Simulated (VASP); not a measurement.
## Mg2V: relaxation of cell and atoms with PBE

Crystal: Mg2V.

```xyz
3
Lattice="0.0000 2.9073 2.9073 2.9073 0.0000 2.9073 2.9073 2.9073 0.0000" Properties=species:S:1:pos:R:3 pbc="T T T"
Mg    1.4536    1.4536    1.4536
Mg    4.3609    4.3609    4.3609
V     0.0000    0.0000    0.0000
```

```json
{"Program": "VASP 6.6.1", "Task": "relaxation of cell and atoms", "Functional": "PBE", "Potentials or basis": "VASP PAW PBE potentials, release 64 (Mg, V_sv)", "Cutoff": "600 eV", "k mesh": "6 × 6 × 6", "Occupations": "gaussian, width 0.1 eV", "Spin": "collinear spin, ferromagnetic start", "Starting moments": "[0.0, 0.0, 2.55] μB", "Dipole correction": "no", "Further INCAR settings": "ALGO = Normal; EDIFF = 1e-06; IBRION = 2; EDIFFG = -0.04; NSW = 90; ISIF = 3"}
```

```
Relaxed volume                                        : 23.40 Å³/atom
Relaxed cell                                          : a = 4.630 Å, b = 4.630 Å, c = 4.630 Å, α = 60.00°, β = 60.00°, γ = 60.00°
Space group after relaxing (to 0.1 Å)                 : Fm-3m (No. 225)
Energy gained by relaxing                             : 410.1 meV/atom
Ionic steps                                           : 4
Pressure after relaxing                               : -0.2 GPa
Net moment                                            : 0.00 μB per cell
Valence electrons inside the program's atomic spheres : Mg 0.39; V 11.38
```

The path:
| step | energy change (eV) | largest force (eV/Å) | pressure (GPa) | volume (Å³) |
| --- | --- | --- | --- | --- |
| 1 | 0.0000 | 0.0000 | 32.18 | 49.15 |
| 2 | -1.1587 | 0.0000 | -3.24 | 76.46 |
| 3 | -1.2057 | 0.0000 | 2.43 | 66.29 |
| 4 | -1.2304 | 0.0000 | -0.20 | 70.19 |

Final structure:
```
Mg V
1.0
     0.00000    3.27396    3.27396
     3.27396    0.00000    3.27396
     3.27396    3.27396    0.00000
Mg V
2 1
Direct
  0.25000 0.25000 0.25000
  0.75000 0.75000 0.75000
  0.00000 0.00000 0.00000
```

Levels at points of the mesh, in eV from the Fermi level:
Spin up:
| k point | band 6 | band 7 | band 8 | band 9 | band 10 | band 11 |
| --- | --- | --- | --- | --- | --- | --- |
| (0.00, 0.00, 0.00) | -0.62 | -0.62 | -0.62 | 0.21 | 0.21 | 4.31 |
| (0.50, 0.00, 0.00) | -2.92 | -0.45 | -0.45 | 0.18 | 0.38 | 0.38 |
| (0.50, 0.50, 0.00) | -2.45 | -1.42 | 0.17 | 0.27 | 0.27 | 0.54 |
Spin down:
```csv
k point,band 5,band 6,band 7,band 8,band 9,band 10,band 11,band 12
"(0.00, 0.00, 0.00)",-5.87,-0.62,-0.62,-0.62,0.21,0.21,4.31,4.31
"(0.50, 0.00, 0.00)",-3.66,-2.92,-0.45,-0.45,0.19,0.38,0.38,2.71
"(0.50, 0.50, 0.00)",-2.54,-2.45,-1.42,0.17,0.27,0.27,0.54,0.63
```

Run time: 4.5 min on 1 thread of Intel(R) Xeon(R) Platinum 8488C (Sapphire Rapids), with other jobs on the host, peak memory 0.25 GiB.

Caveat: the volume moved by over 15 % at a fixed basis, so the end points are rough; the moments typed at the start vanished in this run.
